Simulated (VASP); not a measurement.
Crystal: In2PN.

```
N P In
1.0
     3.84183    0.00000    0.00000
    -1.92092    3.32712    0.00000
     0.00000    0.00000    6.37564
N P In
1 1 2
Direct
  0.66667 0.33333 0.00174
  0.33333 0.66667 0.49373
  0.66667 0.33333 0.66123
  0.33333 0.66667 0.09330
```

Base run:

```yaml
Program: VASP 6.6.1
Functional: PBE
Potentials_or_basis: VASP PAW PBE potentials, release 64 (N, P, In_d)
Cutoff: 600 eV
k_mesh: 6 × 6 × 4
Occupations: fermi-dirac, width 0.05 eV
Spin: no spin polarisation
```

Its results: band gap on the k mesh zero (bands 18 and 19 overlap by 0.06 eV); pressure 2.6 GPa; largest force 0.083 eV/Å.

Question: The run is repeated on the same cell with these changes: k mesh from 6 × 6 × 4 to 2 × 2 × 2; occupations from fermi-dirac, width 0.05 eV to fermi-dirac, width 0.02 eV. What comes out?

Answer: Band gap on the k mesh zero (filled and empty bands touch); pressure 5.2 GPa; largest force 0.899 eV/Å.

Caveats: some runs use coarse meshes; semilocal functionals underestimate gaps, and a narrow one can read as zero; spin-orbit coupling is left out, which moves the levels of the heavy elements.

Of two timed runs behind this (PBE single point; inputs of 4 atoms), the shorter took 21 s of wall time and the longer 61 s, on one MPI rank of Intel Xeon 8481C. Launch command: `mpirun -np 1 vasp_std > vasp.out`. The hosts were shared with other jobs, which can slow a run.
